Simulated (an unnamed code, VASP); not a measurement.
**CaPdC4N4 in VASP and in the unnamed code**

```xyz
10
Lattice="6.6316 0.0000 0.0000 0.0000 6.6316 0.0000 0.0000 0.0000 6.6316" Properties=species:S:1:pos:R:3 pbc="T T T"
Ca    0.0000    0.0000    0.0000
Pd    3.3158    3.3158    3.3158
C     1.4377    1.4377    1.4377
C     1.4377    5.1940    5.1940
C     5.1940    1.4377    5.1940
C     5.1940    5.1940    1.4377
N     2.1134    2.1134    2.1134
N     2.1134    4.5183    4.5183
N     4.5183    2.1134    4.5183
N     4.5183    4.5183    2.1134
```

Alike in both runs: functional PBE; k mesh 4 × 4 × 4; occupations gaussian, width 0.1 eV; collinear spin.

The unnamed code relaxed the structure, and its values are those at the end. VASP's run is a single point on that final structure, the one shown.

|  | VASP | unnamed code |
| --- | --- | --- |
| version | VASP 6.6.1 | unnamed code |
| potentials or method | VASP PAW PBE potentials, release 64 (Ca_sv, Pd, C, N) | scalar-relativistic, plane waves, PAW |
| plane-wave cutoff (eV) | 520 | 420 |
| valence electrons in the cell | 56 | 64 |

|  | VASP | unnamed code | unnamed code less VASP |
| --- | --- | --- | --- |
| gap on the k mesh at the Fermi level (eV) | none | none | - |
| pressure (GPa) | 0.5 | 0.2 | -0.26 |
| rms of the force components (eV/Å) | 0.194 | 0.007 | -0.1868 |
| net moment per atom (μB) | 0.20 | 0.20 | 0.000 |
| size of the moment on the site where the two differ most (μB) | 1.30 | 1.09 | -0.207 |

Site moments also hang on the region over which each program counts them. A gap of «none» marks a metal or a gap that the smearing closes. One of these differences is far larger than is usual between the two programs; its cause wasn't traced. VASP's potentials hold 56 valence electrons a cell and the unnamed code's 64, so a difference there can come from the potentials and not from the codes.

Noted on VASP's run: the standard files for N, O and F lose accuracy on very short bonds.

How long it took:

- unnamed code: 79 s of wall time on 1 thread of an Intel Xeon 6975P-C (Granite Rapids), started by `dft run input.yaml --threads 1 --pin off --max-ram 2560MiB --backend cpu --events-out ev --progress --plain --runs-dir out`.

Each run was timed once on a host shared with other jobs, which can slow it. The unnamed code's time covers its whole relaxation, of 7 steps. The unnamed code was a development build. These times show the scale of the cost.
